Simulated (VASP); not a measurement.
Set up this calculation in VASP 6.6.1, as the native input.

| Item | Value |
| --- | --- |
| Task | single point |
| Functional | PBE-based screened hybrid with 25 % exact exchange |
| Potentials or basis | VASP PAW PBE potentials, release 64 (Sb) |
| Cutoff | 400 eV |
| k mesh | 4 × 4 × 4 |
| Occupations | fermi-dirac, width 0.05 eV |
| Spin | no spin polarisation |
| Dipole correction | no |
| Grid for exact exchange (PRECFOCK) | Normal |
| Share of exact exchange | 0.25 |
| Further INCAR settings | ALGO = Normal; EDIFF = 1e-06; NBANDS = 8 |
| Screening parameter | 0.3 1/Å |

The system is Sb.

```
Sb
1.0
     3.16000    0.00000    0.00000
     0.00000    3.16000    0.00000
     0.00000    0.00000    3.16000
Sb
1
Direct
  0.00000 0.00000 0.00000
```

This isn't the form of Sb at room conditions, which is rhombohedral.

The input as run:

POSCAR

```
Sb
1.0
    3.1600000000      0.0000000000      0.0000000000
    0.0000000000      3.1600000000      0.0000000000
    0.0000000000      0.0000000000      3.1600000000
Sb
1
Direct
    0.0000000000      0.0000000000      0.0000000000
```

INCAR.step1

```
SYSTEM = Sb
PREC = Accurate
ENCUT = 400
EDIFF = 1E-5
ISMEAR = -1
SIGMA = 0.05
LREAL = .False.
LASPH = .True.
NELM = 120
ALGO = Normal
ISIF = 2
LWAVE = .True.
LCHARG = .False.
NBANDS = 8
GGA = PE
GGA_COMPAT = .False.
```

INCAR.step2

```
SYSTEM = Sb
PREC = Accurate
ENCUT = 400
EDIFF = 1E-6
ISMEAR = -1
SIGMA = 0.05
LREAL = .False.
LASPH = .True.
NELM = 120
ALGO = Normal
ISIF = 2
LWAVE = .False.
LCHARG = .False.
GGA = PE
LHFCALC = .True.
AEXX = 0.25
HFSCREEN = 0.3
PRECFOCK = Normal
NBANDS = 8
ISTART = 1
GGA_COMPAT = .False.
```

KPOINTS

```
regular mesh
0
Gamma
  4 4 4
  0 0 0
```

Potentials or basis: VASP PAW PBE potentials, release 64 (Sb).

Command:

```console
$ cat potpaw_PBE.64/Sb/POTCAR > POTCAR
$ cp INCAR.step1 INCAR
$ mpirun -np 1 vasp_std > vasp.out
$ cp INCAR.step2 INCAR
$ mpirun -np 1 vasp_std > vasp.out
```

It gave:

```
Pressure               : -5.9 GPa
Band gap on the k mesh : zero (an odd number of electrons rules out a gap without spin polarisation)
```

Caveat: the k points lie up to 0.50 Å⁻¹ apart, too coarse for converged energies and pressures of a metal; the PAW data sets were made with another functional, which shifts forces and pressure a little; spin-orbit coupling is left out, which moves the levels of the heavy elements; an odd number of electrons without spin polarisation forces a metal; a magnetic or distorted state may lie lower.

It took 39 s on 1 thread of AMD EPYC 7R43 64-Core Processor (Zen 3), with other jobs on the host, peak memory 0.2 GiB.
